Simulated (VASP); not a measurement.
# Zr (P6_3/mmc) in VASP: relaxation of volume and atoms at fixed shape with r2SCAN

Aim: the relaxation of volume and atoms at fixed shape of Zr with r2SCAN.

All numbers are computed with VASP 6.6.1; they aren't measurements. Logs are shortened: lines on timing, memory, paths and dates and some standing lists are left out, and cuts for length are marked.

## Step 1: The cell of the first run

The structure is hexagonal, space group P6_3/mmc (No. 194). Conventional cell: a = 3.232 Å, b = 3.232 Å, c = 5.147 Å, α = 90.00°, β = 90.00°, γ = 120.00°. Zr (site symmetry -6m2) has 12 Zr at 3.18 to 3.23 Å within 4.2 Å.

## Step 2: Relaxation of volume and atoms at fixed shape, r2SCAN

Input file POSCAR:

```
Zr
1.0
    3.2320000000      0.0000000000      0.0000000000
   -1.6160000000      2.7989940000      0.0000000000
    0.0000000000      0.0000000000      5.1470000000
Zr
2
Direct
    0.3333333333      0.6666666667      0.2500000000
    0.6666666667      0.3333333333      0.7500000000
```

Input file INCAR.step1:

```
SYSTEM = Zr
PREC = Accurate
ENCUT = 600
ISMEAR = 0
SIGMA = 0.05
LREAL = .FALSE.
LASPH = .TRUE.
NELM = 80
GGA = PE
ALGO = Normal
EDIFF = 1E-4
LWAVE = .TRUE.
LCHARG = .FALSE.
```

Input file INCAR.step2:

```
SYSTEM = Zr
PREC = Accurate
ENCUT = 600
EDIFF = 1E-7
ISMEAR = 0
SIGMA = 0.05
LREAL = .FALSE.
LASPH = .TRUE.
NELM = 80
ALGO = Normal
ISIF = 8
LWAVE = .FALSE.
LCHARG = .FALSE.
METAGGA = R2SCAN
LMIXTAU = .TRUE.
IBRION = 2
NSW = 80
EDIFFG = -0.02
ISTART = 1
```

Input file KPOINTS:

```
regular mesh
0
G
  8 8 5
  0 0 0
```

Potentials or basis: VASP PAW PBE potentials, release 64 (Zr_sv).

Command:

```bash
$ cat potpaw_PBE.64/Zr_sv/POTCAR > POTCAR
$ cp INCAR.step1 INCAR
$ mpirun -np 1 vasp_std > vasp.out
$ cp INCAR.step2 INCAR
$ mpirun -np 1 vasp_std > vasp.out
```

OUTCAR:

```text
SYSTEM = Zr
   PREC = Accurate
   ENCUT = 600
   EDIFF = 1E-7
   ISMEAR = 0
   LREAL = .FALSE.
   LASPH = .TRUE.
   NELM = 80
   ISIF = 8
   METAGGA = R2SCAN
   IBRION = 2
   NSW = 80
   EDIFFG = -0.02
   ISTART = 1

 ion  position               nearest neighbor table
   1  0.333  0.667  0.250-   2 3.18   2 3.18   2 3.18   2 3.18   2 3.18   2 3.18
   2  0.667  0.333  0.750-   1 3.18   1 3.18   1 3.18   1 3.18   1 3.18   1 3.18

  LATTYP: Found a hexagonal cell.
 ALAT       =     3.2320000000
 C/A-ratio  =     1.5925123762

  Lattice vectors:

 A1 = (   3.2320000000,   0.0000000000,   0.0000000000)
 A2 = (  -1.6160000000,   2.7989940000,   0.0000000000)
 A3 = (   0.0000000000,   0.0000000000,   5.1470000000)

Analysis of symmetry for initial positions (statically):
=====================================================================
 Subroutine PRICEL returns:
 Original cell was already a primitive cell.

 Routine SETGRP: Setting up the symmetry group for a
 hexagonal supercell.

 Subroutine GETGRP returns: Found 24 space group operations
 (whereof 12 operations were pure point group operations)
 out of a pool of 24 trial point group operations.

The static configuration has the point symmetry D_3d.
 The point group associated with its full space group is D_6h.

Analysis of symmetry for dynamics (positions and initial velocities):
=====================================================================
 Subroutine PRICEL returns:
 Original cell was already a primitive cell.

 Routine SETGRP: Setting up the symmetry group for a
 hexagonal supercell.

 Subroutine GETGRP returns: Found 24 space group operations
 (whereof 12 operations were pure point group operations)
 out of a pool of 24 trial point group operations.

The dynamic configuration has the point symmetry D_3d.
 The point group associated with its full space group is D_6h.

 Subroutine INISYM returns: Found 24 space group operations
 (whereof 12 operations are pure point group operations),
 and found     1 'primitive' translations

----------------------------------------------------------------------------------------

                                     Primitive cell

  volume of cell :      46.5616

  direct lattice vectors                    reciprocal lattice vectors
     3.232000000  0.000000000  0.000000000     0.309405941  0.178635610  0.000000000
    -1.616000000  2.798994000  0.000000000     0.000000000  0.357271220  0.000000000
     0.000000000  0.000000000  5.147000000     0.000000000  0.000000000  0.194287935

  length of vectors
     3.232000000  3.231999909  5.147000000     0.357271210  0.357271220  0.194287935

  position of ions in fractional coordinates (direct lattice)
     0.333333333  0.666666667  0.250000000
     0.666666667  0.333333333  0.750000000

  ion indices of the primitive-cell ions
   primitive index   ion index
                 1           1
                 2           2

----------------------------------------------------------------------------------------

 KPOINTS: regular mesh

Automatic generation of k-mesh.
 Grid dimensions read from file:
 generate k-points for:    8    8    5

 Generating k-lattice:

  Cartesian coordinates                     Fractional coordinates (reciprocal lattice)
     0.038675743  0.022329451  0.000000000     0.125000000  0.000000000  0.000000000
     0.000000000  0.044658902  0.000000000     0.000000000  0.125000000  0.000000000
     0.000000000  0.000000000  0.038857587     0.000000000  0.000000000  0.200000000

  Length of vectors
     0.044658901  0.044658902  0.038857587

  Shift w.r.t. Gamma in fractional coordinates (k-lattice)
     0.000000000  0.000000000  0.000000000

 Subroutine IBZKPT returns following result:
 ===========================================

 Found     30 irreducible k-points:

 Following reciprocal coordinates:
            Coordinates               Weight
  0.000000  0.000000  0.000000      1.000000
  0.125000 -0.000000  0.000000      6.000000
  0.250000 -0.000000  0.000000      6.000000
  0.375000 -0.000000  0.000000      6.000000
  0.500000 -0.000000  0.000000      3.000000
  0.125000  0.125000  0.000000      6.000000
[... 16 lines left out ...]
  0.250000 -0.000000  0.400000     12.000000
  0.375000 -0.000000  0.400000     12.000000
 [... further k-points ...]
   k-points           NKPTS =     30   k-points in BZ     NKDIM =     30   number of bands    NBANDS=     16
   number of dos      NEDOS =    301   number of ions     NIONS =      2
   total plane-waves  NPLWV =  32928
   dimension x,y,z NGX =    28 NGY =   28 NGZ =   42
   dimension x,y,z NGXF=    56 NGYF=   56 NGZF=   84
   ions per type =               2
   NGX,Y,Z   is equivalent  to a cutoff of  14.40, 14.40, 13.57 a.u.
   NGXF,Y,Z  is equivalent  to a cutoff of  28.80, 28.80, 27.13 a.u.
 SYSTEM =  Zr
   PREC   = accura    normal or accurate (medium, high low for compatibility)
   ISTART =      1    job   : 0-new  1-cont  2-samecut
   ICHARG =      0    charge: 1-file 2-atom 10-const
   ISPIN  =      1    spin polarized calculation?
   LNONCOLLINEAR =      F non collinear calculations
   LSORBIT =      F    spin-orbit coupling
   LASPH  =      T    aspherical Exc in radial PAW
   ENCUT  =  600.0 eV  44.10 Ry    6.64 a.u.   6.46  6.46 10.28*2*pi/ulx,y,z
   NELM   =     80;   NELMIN=  2; NELMDL=  0     # of ELM steps
   EDIFF  = 0.1E-06   stopping-criterion for ELM
   LREAL  =      F    real-space projection
   EDIFFG = -.2E-01   stopping-criterion for IOM
   NSW    =     80    number of steps for IOM
   IBRION =      2    ionic relax: 0-MD 1-quasi-New 2-CG
   NFREE  =      1    steps in history (QN), initial steepest desc. (CG)
   ISIF   =      8    stress and relaxation
   ISYM   =      2    0-nonsym 1-usesym 2-fastsym
   POTIM  = 0.5000    time-step for ionic-motion
   TEBEG  =    0.0;   TEEND  =   0.0 temperature during run
   PSTRESS=    0.0 pullay stress
   NELECT =      24.0000    total number of electrons
   NUPDOWN=      -1.0000    fix difference up-down
   EMIN   =  10.00;   EMAX   =-10.00  energy-range for DOS
   EFERMI =   0.00;   METHOD = LEGACY
   ISMEAR =     0;   SIGMA  =   0.05  broadening in eV -4-tet -1-fermi 0-gaus
   EFERMI_NEDOS =   21; number of points for ismear=-14 and -15
   IALGO  =     38    algorithm
   IMIX   =      4    mixing-type and parameters
     AMIX     =   0.40;   BMIX     =  1.00
     AMIX_MAG =   1.60;   BMIX_MAG =  1.00
  volume/ion in A,a.u.               =      23.28       157.11
  Fermi-wavevector in a.u.,A,eV,Ry     =   1.312611  2.480475 23.442130  1.722948
  Thomas-Fermi vector in A             =   2.442991
   LORBIT       =      0    0 simple, 1 ext, 2 COOP (PROOUT), +10 PAW based schemes
   METAGGA = R2SCAN    functional components
   LHFCALC =     F    Hartree Fock is set to
   AEXX    =    0.0000 exact exchange contribution
   IVDW    =     0    specifies the selected vdW correction
   LEPSILON=     F    determine dielectric tensor
   LRPA    =     F    only Hartree local field effects (RPA)
 conjugate gradient relaxation of ions
 non-spin polarized calculation
 Gauss-broadening in eV      SIGMA  =   0.05
  energy-cutoff  :      600.00
  volume of cell :       46.56
 maximum number of plane-waves:      1569
 NGX is ok and might be reduce to    28

--------------------------------------- Ionic step        1  -------------------------------------------

 number of electron      24.0000000 magnetization

 Free energy of the ion-electron system (eV)
  ---------------------------------------------------
  ext. energy  EPLUGINS =         0.00000000
  ---------------------------------------------------
  free energy    TOTEN  =       -45.49771747 eV

  energy without entropy =      -45.49571864  energy(sigma->0) =      -45.49671805

------------------------ aborting loop because EDIFF is reached ----------------------------------------

  FORCE on cell =-STRESS in cart. coord.  units (eV):
  Direction    XX          YY          ZZ          XY          YZ          ZX
  --------------------------------------------------------------------------------------
  -------------------------------------------------------------------------------------
  Total        0.2599896      0.2599896      0.3534084      0.0000000      0.0000000     -0.0000000
  in kB        8.9462110      8.9462104     12.1607396      0.0000000      0.0000000     -0.0000000
  external PRESSURE =      10.0177204 kB  Pullay stress =       0.0000000 kB

 VOLUME and BASIS-vectors are now :
 -----------------------------------------------------------------------------
  energy-cutoff  :      600.00
  volume of cell :       46.56
      direct lattice vectors                 reciprocal lattice vectors
     3.232000000  0.000000000  0.000000000     0.309405941  0.178635610  0.000000000
    -1.616000000  2.798994000  0.000000000     0.000000000  0.357271220  0.000000000
     0.000000000  0.000000000  5.147000000     0.000000000  0.000000000  0.194287935
[... 37 lines left out ...]
 POSITION                                       TOTAL-FORCE (eV/Angst)
 -----------------------------------------------------------------------------------
     -0.00000      1.87910      1.29579        -0.000000      0.000000      0.000000
      1.62735      0.93955      3.88736         0.000000     -0.000000      0.000000
 -----------------------------------------------------------------------------------
    total drift:                               -0.000000      0.000000     -0.000000

  FREE ENERGIE OF THE ION-ELECTRON SYSTEM (eV)
  ---------------------------------------------------
  free  energy   TOTEN  =       -45.4977233333 eV

  energy  without entropy=      -45.4956488119  energy(sigma->0) =      -45.49668607

--------------------------------------- Ionic step        3  -------------------------------------------

 number of electron      24.0000000 magnetization

 Free energy of the ion-electron system (eV)
  ---------------------------------------------------
  ext. energy  EPLUGINS =         0.00000000
  ---------------------------------------------------
  free energy    TOTEN  =       -45.49924157 eV

  energy without entropy =      -45.49718634  energy(sigma->0) =      -45.49821396

 E-fermi :   8.9823     XC(G=0): -11.8963

 val. band max:        8.9572598565   @ k =   0.3750   0.2500   0.4000
 cond. band min:       9.0415241117   @ k =   0.2500   0.2500   0.4000
 fundamental gap:      0.0842642551
 Fermi energy:         8.9822814331

 k-point     1 :       0.0000    0.0000    0.0000
  band No.  band energies     occupation
      1     -41.6552      2.00000
      2     -41.4955      2.00000
      3     -19.4952      2.00000
      4     -18.6048      2.00000
      5     -18.6048      2.00000
      6     -18.4709      2.00000
[... 8 lines left out ...]
     15      10.6341      0.00000
     16      10.6341      0.00000
[... 419 lines left out ...]
 k-point    24 :       0.3750   -0.0000    0.4000
  band No.  band energies     occupation
      1     -41.5134      2.00000
      2     -41.4893      2.00000
      3     -19.3323      2.00000
      4     -19.2583      2.00000
      5     -18.7921      2.00000
      6     -18.7082      2.00000
[... 8 lines left out ...]
     15      10.7699      0.00000
     16      11.8437      0.00000

 [... further k-points ...]

------------------------ aborting loop because EDIFF is reached ----------------------------------------

  FORCE on cell =-STRESS in cart. coord.  units (eV):
  Direction    XX          YY          ZZ          XY          YZ          ZX
  --------------------------------------------------------------------------------------
  -------------------------------------------------------------------------------------
  Total       -0.0174178     -0.0174178      0.0306822     -0.0000000      0.0000000      0.0000000
  in kB       -0.5930776     -0.5930775      1.0447330     -0.0000000      0.0000000      0.0000000
  external PRESSURE =      -0.0471407 kB  Pullay stress =       0.0000000 kB

 VOLUME and BASIS-vectors are now :
 -----------------------------------------------------------------------------
  energy-cutoff  :      600.00
  volume of cell :       47.05
      direct lattice vectors                 reciprocal lattice vectors
     3.243343475  0.000000000  0.000000000     0.308323805  0.178010838  0.000000000
    -1.621671738  2.808817737  0.000000000     0.000000000  0.356021677  0.000000000
     0.000000000  0.000000000  5.165064624     0.000000000  0.000000000  0.193608420

 POSITION                                       TOTAL-FORCE (eV/Angst)
 -----------------------------------------------------------------------------------
     -0.00000      1.87255      1.29127        -0.000000      0.000000      0.000000
      1.62167      0.93627      3.87380         0.000000     -0.000000      0.000000
 -----------------------------------------------------------------------------------
    total drift:                               -0.000000      0.000000     -0.000000

  FREE ENERGIE OF THE ION-ELECTRON SYSTEM (eV)
  ---------------------------------------------------
  free  energy   TOTEN  =       -45.4992415742 eV

  energy  without entropy=      -45.4971863388  energy(sigma->0) =      -45.49821396

 reached required accuracy - stopping structural energy minimisation
```

Run time: 9 min. Hardware: 1 thread of Intel Xeon Platinum 8175M at 2.50GHz (Skylake/Cascade Lake), shared host; peak memory 0.2 GiB.

Results:

| Item | Value |
| --- | --- |
| Free energy | -45.4992 eV |
| Relaxed volume | 23.53 Å³/atom |
| Relaxed cell | a = 3.243 Å, b = 3.243 Å, c = 5.165 Å, α = 90.00°, β = 90.00°, γ = 120.00° |
| Space group after relaxing (to 0.1 Å) | P6_3/mmc (No. 194) |
| Energy gained by relaxing | 0.8 meV/atom |
| Ionic steps | 3 |
| Pressure after relaxing | 0.0 GPa |
| Band gap on the k mesh | zero (bands 12 and 13 overlap by 1.20 eV) |

Step by step:
| step | energy change (eV) | largest force (eV/Å) | pressure (GPa) | volume (Å³) |
| --- | --- | --- | --- | --- |
| 1 | 0.0000 | 0.0000 | 1.00 | 46.56 |
| 2 | 0.0000 | 0.0000 | -0.97 | 47.55 |
| 3 | -0.0015 | 0.0000 | 0.00 | 47.05 |

Final structure:
```xyz
2
Lattice="3.2433 0.0000 0.0000 -1.6217 2.8088 0.0000 0.0000 0.0000 5.1651" Properties=species:S:1:pos:R:3 pbc="T T T"
Zr    0.0000    1.8725    1.2913
Zr    1.6217    0.9363    3.8738
```

Caveat: the PAW data sets were made with another functional, which shifts forces and pressure a little. Zero-point motion and thermal expansion aren't in these numbers.

The gap in the log of VASP goes by the Fermi energy; the results here count the filled bands.